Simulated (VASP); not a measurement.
# Mn (Fd-3m) in VASP: a series of runs, part 2 of 2

VASP 6.6.1. The steps go on from the part before.

### Step 3. Single point, r2SCAN (volume scaled by 0.96)

POSCAR

```
Mn
1.0
    0.0000000000      2.4144455749      2.4144455749
    2.4144455749      0.0000000000      2.4144455749
    2.4144455749      2.4144455749      0.0000000000
Mn
2
Direct
    0.1250000000      0.1250000000      0.1250000000
    0.8750000000      0.8750000000      0.8750000000
```

INCAR.step1

```
PREC     = Accurate       # precision mode
ENCUT    = 520            # plane-wave cutoff, eV
ISMEAR   = -1             # smearing method
SIGMA    = 0.1            # smearing width, eV
LREAL    = False          # projectors in reciprocal space
LASPH    = True           # aspherical terms in the spheres
NELM     = 60             # most SCF steps
NBANDS   = 20             # bands
GGA      = PE             # functional
ALGO     = Normal         # electronic algorithm
EDIFF    = 1E-4           # SCF threshold, eV
LWAVE    = True           # write WAVECAR
LCHARG   = False          # write CHGCAR
```

INCAR.step2

```
PREC     = Accurate       # precision mode
ENCUT    = 520            # plane-wave cutoff, eV
EDIFF    = 1E-7           # SCF threshold, eV
ISMEAR   = -1             # smearing method
SIGMA    = 0.1            # smearing width, eV
LREAL    = False          # projectors in reciprocal space
LASPH    = True           # aspherical terms in the spheres
NELM     = 60             # most SCF steps
ALGO     = Normal         # electronic algorithm
ISIF     = 2              # what is computed and relaxed
LWAVE    = False          # write WAVECAR
LCHARG   = False          # write CHGCAR
METAGGA  = R2SCAN         # meta-GGA
LMIXTAU  = True         
NBANDS   = 20             # bands
ISTART   = 1
```

KPOINTS

```
Automatic mesh
0
Gamma
  13 13 13
```

Potentials or basis: VASP PAW PBE potentials, release 64 (Mn_pv).

The run is started by

```sh
> cat potpaw_PBE.64/Mn_pv/POTCAR > POTCAR
> cp INCAR.step1 INCAR
> mpirun -np 1 vasp_std > vasp.out
> cp INCAR.step2 INCAR
> mpirun -np 1 vasp_std > vasp.out
```

OUTCAR:

```text
PREC = Accurate
   ENCUT = 520
   EDIFF = 1E-7
   ISMEAR = -1
   LREAL = False
   LASPH = True
   NELM = 60
   ISIF = 2
   METAGGA = R2SCAN
   ISTART = 1

 ion  position               nearest neighbor table
   1  0.125  0.125  0.125-   2 2.09   2 2.09   2 2.09   2 2.09
   2  0.875  0.875  0.875-   1 2.09   1 2.09   1 2.09   1 2.09

  LATTYP: Found a face centered cubic cell.
 ALAT       =     4.8288911498

  Lattice vectors:

 A1 = (   0.0000000000,   2.4144455749,   2.4144455749)
 A2 = (   2.4144455749,   0.0000000000,   2.4144455749)
 A3 = (   2.4144455749,   2.4144455749,   0.0000000000)

Analysis of symmetry for initial positions (statically):
=====================================================================
 Subroutine PRICEL returns:
 Original cell was already a primitive cell.

 Routine SETGRP: Setting up the symmetry group for a
 face centered cubic supercell.

 Subroutine GETGRP returns: Found 48 space group operations
 (whereof 12 operations were pure point group operations)
 out of a pool of 48 trial point group operations.

The static configuration has the point symmetry D_3d.
 The point group associated with its full space group is O_h .

Analysis of symmetry for dynamics (positions and initial velocities):
=====================================================================
 Subroutine PRICEL returns:
 Original cell was already a primitive cell.

 Routine SETGRP: Setting up the symmetry group for a
 face centered cubic supercell.

 Subroutine GETGRP returns: Found 48 space group operations
 (whereof 12 operations were pure point group operations)
 out of a pool of 48 trial point group operations.

The dynamic configuration has the point symmetry D_3d.
 The point group associated with its full space group is O_h .

 Subroutine INISYM returns: Found 48 space group operations
 (whereof 12 operations are pure point group operations),
 and found     1 'primitive' translations

----------------------------------------------------------------------------------------

                                     Primitive cell

  volume of cell :      28.1503

  direct lattice vectors                    reciprocal lattice vectors
     0.000000000  2.414445575  2.414445575    -0.207086880  0.207086880  0.207086880
     2.414445575  0.000000000  2.414445575     0.207086880 -0.207086880  0.207086880
     2.414445575  2.414445575  0.000000000     0.207086880  0.207086880 -0.207086880

  length of vectors
     3.414541678  3.414541678  3.414541678     0.358684997  0.358684997  0.358684997

  position of ions in fractional coordinates (direct lattice)
     0.125000000  0.125000000  0.125000000
     0.875000000  0.875000000  0.875000000

  ion indices of the primitive-cell ions
   primitive index   ion index
                 1           1
                 2           2

----------------------------------------------------------------------------------------

 KPOINTS: Automatic mesh

Automatic generation of k-mesh.
 Grid dimensions read from file:
 generate k-points for:   13   13   13

 Generating k-lattice:

  Cartesian coordinates                     Fractional coordinates (reciprocal lattice)
    -0.015929760  0.015929760  0.015929760     0.076923077  0.000000000  0.000000000
     0.015929760 -0.015929760  0.015929760     0.000000000  0.076923077  0.000000000
     0.015929760  0.015929760 -0.015929760     0.000000000  0.000000000  0.076923077

  Length of vectors
     0.027591154  0.027591154  0.027591154

  Shift w.r.t. Gamma in fractional coordinates (k-lattice)
     0.000000000  0.000000000  0.000000000

 Subroutine IBZKPT returns following result:
 ===========================================

 Found     84 irreducible k-points:

 Following reciprocal coordinates:
            Coordinates               Weight
  0.000000  0.000000  0.000000      1.000000
  0.076923  0.000000  0.000000      8.000000
  0.153846  0.000000  0.000000      8.000000
  0.230769  0.000000  0.000000      8.000000
  0.307692  0.000000  0.000000      8.000000
  0.384615  0.000000  0.000000      8.000000
[... 16 lines left out ...]
  0.384615  0.153846  0.000000     24.000000
  0.461538  0.153846  0.000000     24.000000
 [... further k-points ...]
   k-points           NKPTS =     84   k-points in BZ     NKDIM =     84   number of bands    NBANDS=     20
   number of dos      NEDOS =    301   number of ions     NIONS =      2
   total plane-waves  NPLWV =  21952
   dimension x,y,z NGX =    28 NGY =   28 NGZ =   28
   dimension x,y,z NGXF=    56 NGYF=   56 NGZF=   56
   ions per type =               2
   NGX,Y,Z   is equivalent  to a cutoff of  13.63, 13.63, 13.63 a.u.
   NGXF,Y,Z  is equivalent  to a cutoff of  27.27, 27.27, 27.27 a.u.
 SYSTEM =  unknown system
   PREC   = accura    normal or accurate (medium, high low for compatibility)
   ISTART =      1    job   : 0-new  1-cont  2-samecut
   ICHARG =      0    charge: 1-file 2-atom 10-const
   ISPIN  =      1    spin polarized calculation?
   LNONCOLLINEAR =      F non collinear calculations
   LSORBIT =      F    spin-orbit coupling
   LASPH  =      T    aspherical Exc in radial PAW
   ENCUT  =  520.0 eV  38.22 Ry    6.18 a.u.   6.35  6.35  6.35*2*pi/ulx,y,z
   NELM   =     60;   NELMIN=  2; NELMDL=  0     # of ELM steps
   EDIFF  = 0.1E-06   stopping-criterion for ELM
   LREAL  =      F    real-space projection
   EDIFFG = 0.1E-05   stopping-criterion for IOM
   NSW    =      0    number of steps for IOM
   IBRION =     -1    ionic relax: 0-MD 1-quasi-New 2-CG
   NFREE  =      0    steps in history (QN), initial steepest desc. (CG)
   ISIF   =      2    stress and relaxation
   ISYM   =      2    0-nonsym 1-usesym 2-fastsym
   POTIM  = 0.5000    time-step for ionic-motion
   TEBEG  =    0.0;   TEEND  =   0.0 temperature during run
   PSTRESS=    0.0 pullay stress
   NELECT =      26.0000    total number of electrons
   NUPDOWN=      -1.0000    fix difference up-down
   EMIN   =  10.00;   EMAX   =-10.00  energy-range for DOS
   EFERMI =   0.00;   METHOD = LEGACY
   ISMEAR =    -1;   SIGMA  =   0.10  broadening in eV -4-tet -1-fermi 0-gaus
   EFERMI_NEDOS =   21; number of points for ismear=-14 and -15
   IALGO  =     38    algorithm
   IMIX   =      4    mixing-type and parameters
     AMIX     =   0.40;   BMIX     =  1.00
     AMIX_MAG =   1.60;   BMIX_MAG =  1.00
  volume/ion in A,a.u.               =      14.08        94.98
  Fermi-wavevector in a.u.,A,eV,Ry     =   1.594307  3.012803 34.583475  2.541814
  Thomas-Fermi vector in A             =   2.692402
   LORBIT       =      0    0 simple, 1 ext, 2 COOP (PROOUT), +10 PAW based schemes
   METAGGA = R2SCAN    functional components
   LHFCALC =     F    Hartree Fock is set to
   AEXX    =    0.0000 exact exchange contribution
   IVDW    =     0    specifies the selected vdW correction
   LEPSILON=     F    determine dielectric tensor
   LRPA    =     F    only Hartree local field effects (RPA)
 non-spin polarized calculation
  energy-cutoff  :      520.00
  volume of cell :       28.15
 maximum number of plane-waves:       770
 NGX is ok and might be reduce to    28
   NGX = 13   NGY = 13   NGZ = 13

 number of electron      26.0000025 magnetization

 Free energy of the ion-electron system (eV)
  ---------------------------------------------------
  ext. energy  EPLUGINS =         0.00000000
  ---------------------------------------------------
  free energy    TOTEN  =       -25.77733079 eV

  energy without entropy =      -25.72869461  energy(sigma->0) =      -25.75301270

 E-fermi :   6.8085     XC(G=0): -13.0793

 val. band max:        6.7334415680   @ k =  -0.3077   0.4615   0.2308
 cond. band min:       6.8128212148   @ k =  -0.3077   0.3077   0.0000
 fundamental gap:      0.0793796468
 Fermi energy:         6.8084537287

 k-point     1 :       0.0000    0.0000    0.0000
  band No.  band energies     occupation
      1     -42.9822      2.00000
      2     -42.9822      2.00000
      3     -42.9821      2.00000
      4     -42.0594      2.00000
      5     -42.0594      2.00000
      6     -42.0593      2.00000
[... 12 lines left out ...]
     19      22.5875      0.00000
     20      22.5875      0.00000

 k-point     2 :       0.0769    0.0000    0.0000
  band No.  band energies     occupation
      1     -42.9891      2.00000
      2     -42.9890      2.00000
      3     -42.9821      2.00000
      4     -42.0610      2.00000
      5     -42.0524      2.00000
      6     -42.0523      2.00000
[... 498 lines left out ...]
 k-point    24 :       0.4615    0.1538    0.0000
  band No.  band energies     occupation
      1     -43.1526      2.00000
      2     -43.1159      2.00000
      3     -42.8642      2.00000
      4     -42.1937      2.00000
      5     -41.9244      2.00000
      6     -41.8969      2.00000
[... 12 lines left out ...]
     19      17.1198      0.00000
     20      17.1609      0.00000

 [... further k-points ...]
[... 5 lines left out ...]
  --------------------------------------------------------------------------------------
  -------------------------------------------------------------------------------------
  Total        1.4773570      1.4773570      1.4773570      0.0000000     -0.0000000      0.0000000
  in kB       84.0840833     84.0840833     84.0840833      0.0000000     -0.0000000      0.0000000
  external PRESSURE =      84.0840833 kB  Pullay stress =       0.0000000 kB

 VOLUME and BASIS-vectors are now :
 -----------------------------------------------------------------------------
  energy-cutoff  :      520.00
  volume of cell :       28.15
      direct lattice vectors                 reciprocal lattice vectors
     0.000000000  2.414445575  2.414445575    -0.207086880  0.207086880  0.207086880
     2.414445575  0.000000000  2.414445575     0.207086880 -0.207086880  0.207086880
     2.414445575  2.414445575  0.000000000     0.207086880  0.207086880 -0.207086880

 POSITION                                       TOTAL-FORCE (eV/Angst)
 -----------------------------------------------------------------------------------
      0.60361      0.60361      0.60361        -0.000000     -0.000000     -0.000000
      4.22528      4.22528      4.22528         0.000000      0.000000      0.000000
 -----------------------------------------------------------------------------------
    total drift:                                0.000000     -0.000000     -0.000000

  FREE ENERGIE OF THE ION-ELECTRON SYSTEM (eV)
  ---------------------------------------------------
  free  energy   TOTEN  =       -25.7773307851 eV

  energy  without entropy=      -25.7286946066  energy(sigma->0) =      -25.75301270
```

It took 9.9 min on 1 thread of AMD EPYC 7R13, shared host; peak memory 0.15 GiB.

Results:

- Free energy: -25.7773 eV
- Pressure: 8.4 GPa
- Band gap on the k mesh: zero (band 13 reaches 7.29 eV, above the bottom of band 14 at 6.67 eV)

Levels at points of the mesh, in eV from the Fermi level:
```csv
k point,band 10,band 11,band 12,band 13,band 14,band 15,band 16,band 17
"(0.00, 0.00, 0.00)",-2.05,-2.05,-2.05,0.49,0.49,0.49,2.67,2.67
```

Caveat: the PAW data sets were made with another functional, which shifts forces and pressure a little; the run has no spin polarisation. Spin polarisation is off, so any magnetic state and its effect on volume and gap are missing.
